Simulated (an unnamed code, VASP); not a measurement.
One calculation of BiTe2, two programs

The input INCAR:

```
SYSTEM = BiTe2
PREC = Accurate
ENCUT = 400
EDIFF = 1E-6
ISMEAR = -5
SIGMA = 0.05
LREAL = .FALSE.
LASPH = .TRUE.
NELM = 120
ALGO = Normal
ISIF = 2
LWAVE = .FALSE.
LCHARG = .TRUE.
LDIPOL = .TRUE.
IDIPOL = 3
DIPOL = 0.5 0.5 0.500
GGA = PS
LELF = .TRUE.
LVHAR = .TRUE.
LVACPOTAV = .TRUE.
NBANDS = 36
GGA_COMPAT = .FALSE.
NELMDL = -8
```

File KPOINTS:

```
regular mesh
0
G
  9 9 1
  0 0 0
```

Contents of POSCAR:

```
BiTe2
1.0
    4.3808388080      0.0000000000      0.0000000000
   -2.1904194040      3.7939176976      0.0000000000
    0.0000000000      0.0000000000     32.1077656495
Te Bi
4 2
Direct
    0.6666666667      0.3333333333      0.3425962467
    0.3333333333      0.6666666667      0.4590690257
    0.6666666667      0.3333333333      0.5409309743
    0.3333333333      0.6666666667      0.6574037533
    0.0000000000      0.0000000000      0.4053925204
    0.0000000000      0.0000000000      0.5946074796
```

Input for the unnamed code:

```yaml
crystal:
  lattice:
    - [4.380838808, 0.0, 0.0]
    - [-2.190419404, 3.7939176976, 0.0]
    - [0.0, 0.0, 32.1077656495]
  atoms:
    - { symbol: Te, position: [0.6666666667, 0.3333333333, 0.3425962467] }
    - { symbol: Bi, position: [0.0, 0.0, 0.4053925204] }
    - { symbol: Te, position: [0.3333333333, 0.6666666667, 0.4590690257] }
    - { symbol: Te, position: [0.6666666667, 0.3333333333, 0.5409309743] }
    - { symbol: Bi, position: [0.0, 0.0, 0.5946074796] }
    - { symbol: Te, position: [0.3333333333, 0.6666666667, 0.6574037533] }
kpoints:
  mp_grid: { grid: [9, 9, 1] }
hamiltonian:
  xc: pbesol
scf:
  occupations: { method: tetrahedron }
  initial_density: { chi_scale: 0.3 }
output:
  forces: true
  eigenvalues: true
  stress: true
efield:
  axis: 3
  dipole_correction: true
  ramp_width: 0.04
```

Alike in both runs: task single point; functional PBEsol; k mesh 9 × 9 × 1; occupations tetrahedron; no spin polarisation.

```csv
,VASP,unnamed code
version,VASP 6.6.1,unnamed code
potentials or method,"VASP PAW PBE potentials, release 64 (Te, Bi_d)","scalar-relativistic, plane waves, PAW"
plane-wave cutoff (eV),400,420
valence electrons in the cell,54,94
```

|  | VASP | unnamed code | unnamed code less VASP |
| --- | --- | --- | --- |
| gap on the k mesh at the Fermi level (eV) | none | none | - |
| rms of the force components (eV/Å) | 0.478 | 0.473 | -0.0046 |

VASP's potentials were made for PBE, not for PBEsol. A gap of «none» marks a metal or a gap that the smearing closes. VASP's potentials hold 54 valence electrons a cell and the unnamed code's 94, so a difference there can come from the potentials and not from the codes. The unnamed code's warnings: band table not solved further, tetrahedron derivatives may miss energy slope.

Neither program's run includes spin-orbit coupling.

Cost of the runs:

|  | unnamed code | VASP |
| --- | --- | --- |
| wall time | 76 s | not given |
| run on | 1 thread | 1 core |
| processor | AMD EPYC 7R43 (Zen 3) | Intel Xeon 8259CL |
| launch command | `dft run input.yaml --threads 1 --pin off --max-ram 2560MiB --backend cpu --events-out ev --progress --plain --runs-dir out` | `mpirun -np 1 vasp_std > vasp.out` |

Each time is that of a single run on a host shared with other jobs, which can slow it. A run may also have computed things that aren't shown. The unnamed code was a development build.
